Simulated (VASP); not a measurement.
Input of a VASP 6.6.1 run:

The input INCAR:

```
SYSTEM = BAs2
  ALGO = Normal
  EDIFF = 1E-7
  EDIFFG = -0.01
  ENCUT = 600
  GGA = PE
  IBRION = 2
  ISIF = 3
  ISMEAR = 0
  LASPH = .TRUE.
  LCHARG = .FALSE.
  LREAL = .FALSE.
  LWAVE = .FALSE.
  NELM = 60
  NSW = 100
  PREC = Accurate
  SIGMA = 0.1
```

KPOINTS

```
k-points
0
G
  10 10 10
  0 0 0
```

POSCAR

```
BAs2
1.0
   -3.7037992836      3.7037992836      2.1138585093
    3.7037992836     -3.7037992836      2.1138585093
    3.7037992836      3.7037992836     -2.1138585093
B As
2 4
Direct
    0.6939232818      0.6939232818      0.0000000000
    0.3060767182      0.3060767182      0.0000000000
    0.0000000000      0.7541130171      0.7541130171
    0.0000000000      0.2458869829      0.2458869829
    0.7541130171      0.0000000000      0.7541130171
    0.2458869829      0.0000000000      0.2458869829
```

Potentials or basis: VASP PAW PBE potentials, release 64 (B, As).

The run is started by

```sh
$ cat potpaw_PBE.64/B/POTCAR potpaw_PBE.64/As/POTCAR > POTCAR
$ mpirun -np 1 vasp_std > vasp.out
```

Question: Estimate the relaxed volume.

Answer: 19.38 Å³/atom.

Question: What does it give for the space group after relaxing (to 0.1 Å)?

Answer: I4/mmm (No. 139).

Question: Estimate the relaxed cell.

Answer: a = 5.654 Å, b = 5.654 Å, c = 5.654 Å, α = 98.04°, β = 98.04°, γ = 136.08°.

Question: What does it give for the band gap on the k mesh?

Answer: Zero (bands 13 and 14 overlap by 0.38 eV).

Final structure:
```
CELL_PARAMETERS angstrom
-3.70786 3.70786 2.11427
3.70786 -3.70786 2.11427
3.70786 3.70786 -2.11427
ATOMIC_POSITIONS crystal
B 0.69375 0.69375 0.00000
B 0.30625 0.30625 0.00000
As 0.00000 0.75393 0.75393
As 0.00000 0.24607 0.24607
As 0.75393 0.00000 0.75393
As 0.24607 0.00000 0.24607
```

Caveat: semilocal functionals underestimate gaps, and a narrow one can read as zero.

The PBE cell relaxation behind this (6 atoms in its input) needed 20 min (wall time) on one MPI rank of Intel Xeon 6975P-C (Granite Rapids). The host was shared with other jobs, which can slow a run.
